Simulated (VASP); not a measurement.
Wanted: the native input for a VASP 6.6.1 run.

```yaml
Task: single point
Functional: PBE
Potentials_or_basis: VASP PAW PBE potentials, release 64 (Zn, O)
Cutoff: 520 eV
k_mesh: 6 × 6 × 2
Occupations: gaussian, width 0.1 eV
Spin: collinear spin, ferromagnetic start
Starting_moments: "[0.0, 1.0, 1.0, 1.0, 1.0, 1.0] μB"
Dipole_correction: no
Further_INCAR_settings: ALGO = Normal; EDIFF = 1e-06; NBANDS = 34
```

The structure of ZnO5 lies in POSCAR:

```
ZnO5
1.0
    3.2707960678      0.0000000036      0.0000000000
   -1.6353980370      2.8325924835      0.0000000000
    0.0000000000      0.0000000000     10.3879387046
Zn O
1 5
Direct
    0.0000000000      0.0000000000      0.0000000000
    0.3333333333      0.6666666667      0.9010494539
    0.0000000000      0.0000000000      0.5623187661
    0.3333333333      0.6666666667      0.5000000000
    0.0000000000      0.0000000000      0.4376812339
    0.3333333333      0.6666666667      0.0989505461
```

The cell was generated, and may not be a known phase.

One way to write it, as run:

INCAR

```
SYSTEM = ZnO5
ALGO = Normal
EDIFF = 1E-6
ENCUT = 520
GGA = PE
ISIF = 2
ISMEAR = 0
ISPIN = 2
LASPH = .True.
LCHARG = .True.
LELF = .True.
LORBIT = 11
LREAL = .False.
LVHAR = .True.
LWAVE = .False.
MAGMOM = 0 1 1 1 1 1
NBANDS = 34
NELM = 150
PREC = Accurate
SIGMA = 0.1
```

KPOINTS

```
k-points
0
Gamma
  6 6 2
  0 0 0
```

Potentials or basis: VASP PAW PBE potentials, release 64 (Zn, O).

Launch:

```bash
$ cat potpaw_PBE.64/Zn/POTCAR potpaw_PBE.64/O/POTCAR > POTCAR
$ mpirun -np 1 vasp_std > vasp.out
```

It gave:

```yaml
Pressure: 4.8 GPa
Largest_force: 2.439 eV/Å
Net_moment: 3.17 μB per cell
Site_moments: Zn +0.00; O -0.07, +0.75, +1.43 (each value once) μB
Valence_electrons_inside_the_program's_atomic_spheres: Zn 10.61; O 4.78, 4.82, 4.67 (each value once)
```

Caveat: the k points lie up to 0.37 Å⁻¹ apart; forces of over 1 eV/Å act on the atoms, so gaps and moduli don't describe the material at rest.

It took 9 min on 1 thread of Intel(R) Xeon(R) Platinum 8488C (Sapphire Rapids), on a shared host, peak memory 0.28 GiB.
